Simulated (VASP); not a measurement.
A run of VASP 6.6.1 is set up as follows.

File INCAR:

```
PREC = Accurate
ENCUT = 700
EDIFF = 1E-6
ISMEAR = 0
SIGMA = 0.02
LREAL = F
LASPH = T
NELM = 120
ALGO = Normal
ISIF = 2
LWAVE = F
LCHARG = F
GGA = PE
NBANDS = 44
GGA_COMPAT = F
```

KPOINTS

```
regular mesh
0
Gamma
  4 4 4
```

Contents of POSCAR:

```
ScAgC4N4
1.0
    6.2524666660      0.0000000000      0.0000000000
    0.0000000000      6.2524666660      0.0000000000
    0.0000000000      0.0000000000      6.2524666660
Sc Ag C N
1 1 4 4
Direct
    0.5000000000      0.5000000000      0.5000000000
    0.0000000000      0.0000000000      0.0000000000
    0.1993639702      0.1993639702      0.1993639702
    0.1993639702      0.8006360298      0.8006360298
    0.8006360298      0.1993639702      0.8006360298
    0.8006360298      0.8006360298      0.1993639702
    0.3081362796      0.3081362796      0.3081362796
    0.3081362796      0.6918637204      0.6918637204
    0.6918637204      0.3081362796      0.6918637204
    0.6918637204      0.6918637204      0.3081362796
```

Potentials or basis: VASP PAW PBE potentials, release 64 (Sc_sv, Ag_sv_GW, C, N).

Launch:

```console
$ cat potpaw_PBE.64/Sc_sv/POTCAR potpaw_PBE.64/Ag_sv_GW/POTCAR potpaw_PBE.64/C/POTCAR potpaw_PBE.64/N/POTCAR > POTCAR
$ mpirun -np 1 vasp_std > vasp.out
```

Task: What does it give for the pressure?

Result: 0.3 GPa.

Task: What does it give for the largest force?

Result: 0.341 eV/Å.

Task: Estimate the band gap on the k mesh.

Result: 2.72 eV (least direct gap 2.73 eV).

Forces in eV/Å, atoms in the order of the input:
```
Sc   0.000  0.000  0.000
Ag   0.000  0.000  0.000
C   -0.197 -0.197 -0.197
C   -0.197  0.197  0.197
C    0.197 -0.197  0.197
C    0.197  0.197 -0.197
N    0.165  0.165  0.165
N    0.165 -0.165 -0.165
N   -0.165  0.165 -0.165
N   -0.165 -0.165  0.165
```

A k mesh can miss the band edges.

Run time: the PBE single point behind this (10 atoms in its input) took 4.2 min (wall time) on one MPI rank of AMD EPYC 7R43 (Zen 3). The host was shared with other jobs, which can slow a run.
